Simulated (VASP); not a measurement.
# ZrH5 (Cmm2) in VASP: relaxation of cell and atoms with PBE

Aim: the relaxation of cell and atoms of ZrH5 with PBE.

Program: VASP 6.6.1. These are calculated values, not measurements. Logs are shortened: lines on timing, memory, paths and dates and some standing lists are left out, and cuts for length are marked.

### 1 The cell of the first run

Symmetry: Cmm2, No. 35, orthorhombic system. Conventional cell: a = 4.583 Å, b = 4.784 Å, c = 5.377 Å, α = 90.00°, β = 90.00°, γ = 90.00°. Zr (site symmetry mm2) has 3 H at 1.47 to 2.02 Å within 2.1 Å. H (site symmetry m) has 1 H at 1.44 Å within 1.9 Å. Within 1.9 Å of H (site symmetry mm2) lie 2 H at 1.44 Å and 1 Zr at 1.47 Å. H (site symmetry m) has 1 H at 1.13 Å within 1.5 Å.

The cell was generated, and may not be a known phase.

### 2 Relaxation of cell and atoms, PBE

Contents of INCAR:

```
PREC = Accurate
ENCUT = 500
EDIFF = 1E-7
ISMEAR = 0
SIGMA = 0.2
LREAL = False
LASPH = True
NELM = 120
ALGO = Normal
ISIF = 3
LWAVE = False
LCHARG = False
GGA = PE
IBRION = 2
NSW = 36
EDIFFG = -0.08
GGA_COMPAT = False
NELMIN = 4
```

Contents of KPOINTS:

```
regular mesh
0
Gamma
  5 5 3
```

Contents of POSCAR:

```
ZrH5
1.0
    2.2916211100     -2.3920139900      0.0000000000
    2.2916211100      2.3920139900      0.0000000000
    0.0000000000      0.0000000000      5.3774425100
Zr H
1 5
Direct
    0.5000000000      0.5000000000      0.3854499100
    0.7840217900      0.2159782100      0.7490807400
    0.2159782100      0.7840217900      0.7490807400
    0.5000000000      0.5000000000      0.6596091900
    0.8820358500      0.1179641500      0.2259096800
    0.1179641500      0.8820358500      0.2259096800
```

Potentials or basis: VASP PAW PBE potentials, release 64 (Zr_sv, H).

Run with:

```sh
$ cat potpaw_PBE.64/Zr_sv/POTCAR potpaw_PBE.64/H/POTCAR > POTCAR
$ mpirun -np 1 vasp_std > vasp.out
```

OUTCAR:

```text
PREC = Accurate
   ENCUT = 500
   EDIFF = 1E-7
   ISMEAR = 0
   LREAL = False
   LASPH = True
   NELM = 120
   ISIF = 3
   GGA = PE
   IBRION = 2
   NSW = 36
   EDIFFG = -0.08
   NELMIN = 4

 ion  position               nearest neighbor table
   1  0.500  0.500  0.385-   4 1.47   5 2.02   6 2.02   3 2.38   2 2.38
   2  0.784  0.216  0.749-   1 2.38
   3  0.216  0.784  0.749-   1 2.38
   4  0.500  0.500  0.660-   1 1.47
   5  0.882  0.118  0.226-   1 2.02
   6  0.118  0.882  0.226-   1 2.02

  LATTYP: Found a base centered orthorhombic cell.
 ALAT       =     4.5832422200
 B/A-ratio  =     1.0438086731
 C/A-ratio  =     1.1732835080

  Lattice vectors:

 A1 = (   2.2916211100,  -2.3920139900,   0.0000000000)
 A2 = (   2.2916211100,   2.3920139900,   0.0000000000)
 A3 = (   0.0000000000,   0.0000000000,   5.3774425100)

Analysis of symmetry for initial positions (statically):
=====================================================================
 Subroutine PRICEL returns:
 Original cell was already a primitive cell.

 Routine SETGRP: Setting up the symmetry group for a
 base centered orthorhombic supercell.

 Subroutine GETGRP returns: Found  4 space group operations
 (whereof  4 operations were pure point group operations)
 out of a pool of  8 trial point group operations.

The static configuration has the point symmetry C_2v.

Analysis of symmetry for dynamics (positions and initial velocities):
=====================================================================
 Subroutine PRICEL returns:
 Original cell was already a primitive cell.

 Routine SETGRP: Setting up the symmetry group for a
 base centered orthorhombic supercell.

 Subroutine GETGRP returns: Found  4 space group operations
 (whereof  4 operations were pure point group operations)
 out of a pool of  8 trial point group operations.

The dynamic configuration has the point symmetry C_2v.

 Subroutine INISYM returns: Found  4 space group operations
 (whereof  4 operations are pure point group operations),
 and found     1 'primitive' translations

----------------------------------------------------------------------------------------

                                     Primitive cell

  volume of cell :      58.9539

  direct lattice vectors                    reciprocal lattice vectors
     2.291621110 -2.392013990  0.000000000     0.218186156 -0.209028878  0.000000000
     2.291621110  2.392013990  0.000000000     0.218186156  0.209028878  0.000000000
     0.000000000  0.000000000  5.377442510     0.000000000  0.000000000  0.185962007

  length of vectors
[... 114 lines left out ...]
 conjugate gradient relaxation of ions
 non-spin polarized calculation
 Gauss-broadening in eV      SIGMA  =   0.20
  energy-cutoff  :      500.00
  volume of cell :       58.95
 maximum number of plane-waves:      1514
   NGX = 13   NGY = 13   NGZ = 19

--------------------------------------- Ionic step        1  -------------------------------------------

 number of electron      16.9999999 magnetization

 Free energy of the ion-electron system (eV)
  ---------------------------------------------------
  ext. energy  EPLUGINS =         0.00000000
  ---------------------------------------------------
  free energy    TOTEN  =       -20.62532438 eV

  energy without entropy =      -20.58701319  energy(sigma->0) =      -20.60616879

------------------------ aborting loop because EDIFF is reached ----------------------------------------

  FORCE on cell =-STRESS in cart. coord.  units (eV):
  Direction    XX          YY          ZZ          XY          YZ          ZX
  --------------------------------------------------------------------------------------
  -------------------------------------------------------------------------------------
  Total       -6.5851728      1.9284894      4.9065090      0.0000000      0.0000000      0.0000000
  in kB     -178.9639084     52.4101671    133.3432023      0.0000000      0.0000000      0.0000000
  external PRESSURE =       2.2631537 kB  Pullay stress =       0.0000000 kB
[... 101 lines left out ...]
  FREE ENERGIE OF THE ION-ELECTRON SYSTEM (eV)
  ---------------------------------------------------
  free  energy   TOTEN  =       -22.1908228588 eV

  energy  without entropy=      -22.1539811534  energy(sigma->0) =      -22.17240201

 E-fermi :   3.7164     XC(G=0):  -9.0617

 val. band max:        3.6314539921   @ k =  -0.4000   0.4000   0.3333
 cond. band min:       3.7943971036   @ k =   0.2000  -0.0000   0.3333
 fundamental gap:      0.1629431116
 Fermi energy:         3.7164438420

 k-point     1 :       0.0000    0.0000    0.0000
  band No.  band energies     occupation
      1     -45.7906      2.00000
      2     -23.9591      2.00000
      3     -23.6838      2.00000
      4     -23.4040      2.00000
      5      -5.9394      2.00000
      6      -4.0623      2.00000
      7       2.1925      2.00000
      8       2.9183      2.00000
      9       3.8908      0.21750
     10       5.0372      0.00000
     11       5.7439      0.00000
     12       6.4999      0.00000
[... 241 lines left out ...]
 k-point    18 :      -0.4000    0.4000    0.3333
  band No.  band energies     occupation
      1     -45.7057      2.00000
      2     -24.0056      2.00000
      3     -23.9147      2.00000
      4     -23.8474      2.00000
      5      -3.8459      2.00000
      6      -2.1367      2.00000
      7      -0.2444      2.00000
      8       1.3972      2.00000
      9       3.6315      1.45214
     10       4.7260      0.00000
     11       6.1341      0.00000
     12       6.4623      0.00000

[... ionic steps 4 to 18 ...]

--------------------------------------- Ionic step       19  -------------------------------------------

 number of electron      17.0000001 magnetization

------------------------ aborting loop because EDIFF is reached ----------------------------------------
[... 75 lines left out ...]
--------------------------------------- Ionic step       21  -------------------------------------------

 number of electron      17.0000000 magnetization

 Free energy of the ion-electron system (eV)
  ---------------------------------------------------
  ext. energy  EPLUGINS =         0.00000000
  ---------------------------------------------------
  free energy    TOTEN  =       -25.21433314 eV

  energy without entropy =      -25.19874439  energy(sigma->0) =      -25.20653877

 E-fermi :   4.6512     XC(G=0):  -9.3924

 val. band max:        4.6303684316   @ k =   0.2000  -0.0000   0.0000
 cond. band min:       4.8399526029   @ k =   0.0000   0.0000   0.3333
 fundamental gap:      0.2095841713
 Fermi energy:         4.6511622437

 k-point     1 :       0.0000    0.0000    0.0000
  band No.  band energies     occupation
      1     -44.8633      2.00000
      2     -23.1114      2.00000
      3     -22.7555      2.00000
      4     -22.6029      2.00000
      5      -5.9564      2.00000
      6      -3.2854      2.00000
      7       3.7898      2.00000
      8       3.9408      2.00000
      9       4.2521      1.99523
     10       4.9310      0.04782
     11       5.1400      0.00055
     12       6.6652      0.00000
[... 286 lines left out ...]
  FREE ENERGIE OF THE ION-ELECTRON SYSTEM (eV)
  ---------------------------------------------------
  free  energy   TOTEN  =       -25.2143331399 eV

  energy  without entropy=      -25.1987443917  energy(sigma->0) =      -25.20653877

 reached required accuracy - stopping structural energy minimisation
```

CONTCAR:

```text
ZrH5
   1.00000000000000
     1.7382562316986732   -2.8616444112420449    0.0000000000000000
     1.7382562316986732    2.8616444112420449    0.0000000000000000
     0.0000000000000000    0.0000000000000000    4.9174427315718479
  Zr              H
     1     5
Direct
     0.5000000000000000    0.5000000000000000    0.3711126305216912
     0.6783175748160244    0.3216824251839758    0.7023650406421980
     0.3216824251839758    0.6783175748160244    0.7023650406421980
     0.5000000000000000    0.5000000000000000    0.7574975809220031
     0.8385163175498418    0.1614836824501582    0.2308498236359502
     0.1614836824501582    0.8385163175498418    0.2308498236359502

  0.00000000E+00  0.00000000E+00  0.00000000E+00
  0.00000000E+00  0.00000000E+00  0.00000000E+00
  0.00000000E+00  0.00000000E+00  0.00000000E+00
  0.00000000E+00  0.00000000E+00  0.00000000E+00
  0.00000000E+00  0.00000000E+00  0.00000000E+00
  0.00000000E+00  0.00000000E+00  0.00000000E+00
```

Run time: 2.8 min. Hardware: 1 thread of Intel Xeon 8481C, shared host; peak memory 0.17 GiB.

Results:

```yaml
Free_energy: -25.2143 eV
Relaxed_volume: 8.15 Å³/atom
Relaxed_cell: a = 3.348 Å, b = 3.348 Å, c = 4.917 Å, α = 90.00°, β = 90.00°, γ = 117.45°
Space_group_after_relaxing_to_0.1_Å: Cmm2 (No. 35)
Energy_gained_by_relaxing: 764.8 meV/atom
Ionic_steps: 21
Pressure_after_relaxing: 0.5 GPa
Largest_force_after_relaxing: 0.071 eV/Å
Band_gap_on_the_k_mesh: zero (an odd number of electrons rules out a gap without spin polarisation)
```

Forces in eV/Å, atoms in the order of the input:
```
Zr   0.000  0.000  0.043
H    0.000 -0.059 -0.039
H    0.000  0.059 -0.039
H    0.000  0.000 -0.061
H    0.000  0.029  0.048
H    0.000 -0.029  0.048
```

Step by step:
```csv
step,energy change (eV),largest force (eV/Å),pressure (GPa),volume (Å³)
1,0.0000,8.2791,0.23,58.95
2,-1.5217,2.8205,-9.46,58.93
3,-1.5655,2.2480,-8.97,58.97
4,-2.6254,2.2420,-7.38,54.62
5,-3.7966,2.2438,16.47,42.29
6,-3.9311,0.7191,2.35,46.85
7,-4.0040,0.4923,6.07,45.32
8,-4.0067,0.4924,7.02,44.98
9,-4.3033,0.6092,2.25,46.48
10,-4.3682,1.1528,-1.11,47.94
11,-4.3741,1.0416,-0.48,47.62
12,-4.4629,0.6356,-1.91,47.85
13,-4.4629,0.6764,-1.94,47.86
14,-4.5371,0.5063,0.40,47.38
15,-4.5531,0.3777,2.13,47.06
16,-4.5736,0.1928,1.60,47.74
17,-4.5750,0.3876,1.47,47.96
18,-4.5857,0.0983,-0.34,48.96
19,-4.5857,0.0981,-0.34,48.96
20,-4.5876,0.0851,-0.05,48.94
21,-4.5890,0.0707,0.48,48.92
```

Final structure:
```
Zr H
1.0
     1.73826   -2.86164    0.00000
     1.73826    2.86164    0.00000
     0.00000    0.00000    4.91744
Zr H
1 5
Direct
  0.50000 0.50000 0.37111
  0.67832 0.32168 0.70237
  0.32168 0.67832 0.70237
  0.50000 0.50000 0.75750
  0.83852 0.16148 0.23085
  0.16148 0.83852 0.23085
```

Caveat: the k points lie up to 0.43 Å⁻¹ apart in the final cell, too coarse for converged energies and pressures of a metal; the volume moved by over 15 % at a fixed basis, so the end points are rough; an odd number of electrons without spin polarisation forces a metal; a magnetic or distorted state may lie lower; the relaxation stopped at a loose force limit of 0.08 eV/Å, so its end isn't a converged minimum.

The gap in the log of VASP goes by the Fermi energy; the results here count the filled bands.